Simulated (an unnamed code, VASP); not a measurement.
CaSn3N2 in VASP and in the unnamed code

INCAR

```
SYSTEM = CaSn3N2
PREC = Accurate
ENCUT = 520
EDIFF = 1E-6
ISMEAR = 0
SIGMA = 0.1
LREAL = .False.
LASPH = .True.
NELM = 80
ALGO = Normal
ISIF = 2
LWAVE = .False.
LCHARG = .True.
GGA = PE
LELF = .True.
LVHAR = .True.
NBANDS = 40
```

The input KPOINTS:

```
Automatic mesh
0
Gamma
  3 3 6
  0 0 0
```

Contents of POSCAR:

```
CaSn3N2
1.0
    6.4593989600      0.0000000000      0.0000000000
   -3.2296994800      5.5940035900      0.0000000000
    0.0000000000      0.0000000000      3.6212984200
Ca Sn N
1 3 2
Direct
    0.0000000000      0.0000000000      0.5000000000
    0.0000000000      0.5000000000      0.0000000000
    0.5000000000      0.0000000000      0.0000000000
    0.5000000000      0.5000000000      0.0000000000
    0.3333333300      0.6666666700      0.5000000000
    0.6666666700      0.3333333300      0.5000000000
```

Input for the unnamed code:

```yaml
crystal:
  lattice:
    - [6.45939896, 0.0, 0.0]
    - [-3.22969948, 5.59400359, 0.0]
    - [0.0, 0.0, 3.62129842]
  atoms:
    - { symbol: Ca, position: [0.0, 0.0, 0.5] }
    - { symbol: Sn, position: [0.0, 0.5, 0.0] }
    - { symbol: Sn, position: [0.5, 0.0, 0.0] }
    - { symbol: Sn, position: [0.5, 0.5, 0.0] }
    - { symbol: "N", position: [0.33333333, 0.66666667, 0.5] }
    - { symbol: "N", position: [0.66666667, 0.33333333, 0.5] }
basis:
  ecutwfc: 420
kpoints:
  mp_grid: { grid: [3, 3, 6] }
hamiltonian:
  xc: pbe
scf:
  occupations: { method: gaussian, width: 0.1 }
  lower_state_search: "off"
output:
  forces: true
  stress: true
  eigenvalues: true
```

Change from the starting cell: species swapped into the ScB2Ir3 type (P6/mmm, No. 191).

Alike in both runs: task single point; functional PBE; k mesh 3 × 3 × 6; occupations gaussian, width 0.1 eV; no spin polarisation.

|  | VASP | unnamed code |
| --- | --- | --- |
| version | VASP 6.6.1 | unnamed code |
| potentials or method | VASP PAW PBE potentials, release 64 (Ca_sv, Sn_d, N) | scalar-relativistic, plane waves, PAW |
| plane-wave cutoff (eV) | 520 | 420 |
| valence electrons in the cell | 62 | 62 |

|  | VASP | unnamed code | unnamed code less VASP |
| --- | --- | --- | --- |
| gap on the k mesh at the Fermi level (eV) | none | none | - |
| pressure (GPa) | -5.5 | -5.5 | 0.00 |
| traceless stress, the component that is largest in VASP (GPa) | -0.22 | -0.25 | -0.034 |

A gap of «none» marks a metal or a gap that the smearing closes.

The k mesh is coarse, so the values compare programs but aren't converged.

Time and hardware:

- unnamed code: 3.5 s of wall time on 1 thread of an Arm Neoverse V2, started by `dft run input.yaml --threads 1 --pin off --max-ram 2560MiB --backend cpu --events-out ev --progress --plain --runs-dir out`.

Each time is that of a single run on a host shared with other jobs, which can slow it. A time includes anything else that the run computed. The unnamed code was a development build. These times show the scale of the cost.
